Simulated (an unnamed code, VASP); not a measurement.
**KMgF3: VASP beside the unnamed code**

File POSCAR:

```
KMgF3
1.0
    3.9802385496      0.0000000000      0.0000000000
    0.0000000000      3.9802385496      0.0000000000
    0.0000000000      0.0000000000      3.9802385496
K Mg F
1 1 3
Direct
    0.0000000000      0.0000000000      0.0000000000
    0.5000000000      0.5000000000      0.5000000000
    0.5000000000      0.5000000000      0.0000000000
    0.5000000000      0.0000000000      0.5000000000
    0.0000000000      0.5000000000      0.5000000000
```

File INCAR.step1:

```
SYSTEM = KMgF3
PREC = Accurate ; ENCUT = 520
EDIFF = 1E-5 ; ISMEAR = 0
SIGMA = 0.01 ; LREAL = .FALSE.
LASPH = .TRUE. ; NELM = 80
ALGO = Normal ; ISIF = 2
LWAVE = .TRUE. ; GGA = PE
NBANDS = 24
```

Contents of INCAR.step2:

```
SYSTEM = KMgF3
PREC = Accurate ; ENCUT = 520
EDIFF = 1E-7 ; ISMEAR = 0
SIGMA = 0.01 ; LREAL = .FALSE.
LASPH = .TRUE. ; NELM = 80
ALGO = Normal ; ISIF = 2
LWAVE = .FALSE. ; LCHARG = .TRUE.
GGA = PE ; LHFCALC = .TRUE.
AEXX = 0.25 ; PRECFOCK = Fast
LELF = .TRUE. ; LVHAR = .TRUE.
ISTART = 1 ; NBANDS = 24
```

KPOINTS

```
regular mesh
0
G
  4 4 4
  0 0 0
```

Input for the unnamed code:

```yaml
crystal:
  lattice:
    - [3.9802385496, 0.0, 0.0]
    - [0.0, 3.9802385496, 0.0]
    - [0.0, 0.0, 3.9802385496]
  atoms:
    - { symbol: K, position: [0.0, 0.0, 0.0] }
    - { symbol: Mg, position: [0.5, 0.5, 0.5] }
    - { symbol: F, position: [0.5, 0.5, 0.0] }
    - { symbol: F, position: [0.5, 0.0, 0.5] }
    - { symbol: F, position: [0.0, 0.5, 0.5] }
kpoints:
  mp_grid: { grid: [4, 4, 4] }
  band_path:
    path: [[0.0, 0.0, 0.0], [0.0, 0.5, 0.0], [0.5, 0.5, 0.0], [0.5, 0.5, 0.5]]
    npoints: 1
hamiltonian:
  xc: pbe0
scf:
  occupations: { method: fixed }
  n_extra_bands: 5
output:
  forces: true
  stress: true
  eigenvalues: true
  write_density: true
  write_potential: true
  elf: true
  volumetric_format: npy
```

Alike in both runs: task single point; functional PBE0; k mesh 4 × 4 × 4; no spin polarisation.

|  | VASP | unnamed code |
| --- | --- | --- |
| version | VASP 6.6.1 | unnamed code |
| potentials or method | VASP PAW PBE potentials, release 64 (K_sv, Mg, F) | plane waves, PAW |
| plane-wave cutoff (eV) | 520 | 420 |
| occupations | gaussian, width 0.01 eV | fixed |
| valence electrons in the cell | 32 | 40 |

The unnamed code gave:

```
gap on the k mesh at the Fermi level (eV) : 10.37
pressure (GPa)                            : 1.3
```

Task: What did VASP give for the same quantities?

Result: gap on the k mesh at the Fermi level (eV): 10.34; pressure (GPa): 1.1.

VASP's potentials hold 32 valence electrons a cell and the unnamed code's 40, so a difference there can come from the potentials and not from the codes. The unnamed code's warnings: stress exchange threshold loose, stress scf threshold loose.

Cost of the runs:

|  | VASP | unnamed code |
| --- | --- | --- |
| wall time | not given | 12 s |
| run on | 1 core | 4 threads |
| processor | Intel Xeon (Emerald Rapids) | Arm Neoverse V2 |
| launch command | `mpirun -np 1 vasp_std > vasp.out` | `dft run input.yaml --threads 4 --pin off --max-ram 7372MiB --backend cpu --events-out ev --progress --plain --runs-dir out` |

Each run was timed once on a host shared with other jobs, which can slow it. A run may also have computed things that aren't shown. The unnamed code was a development build.
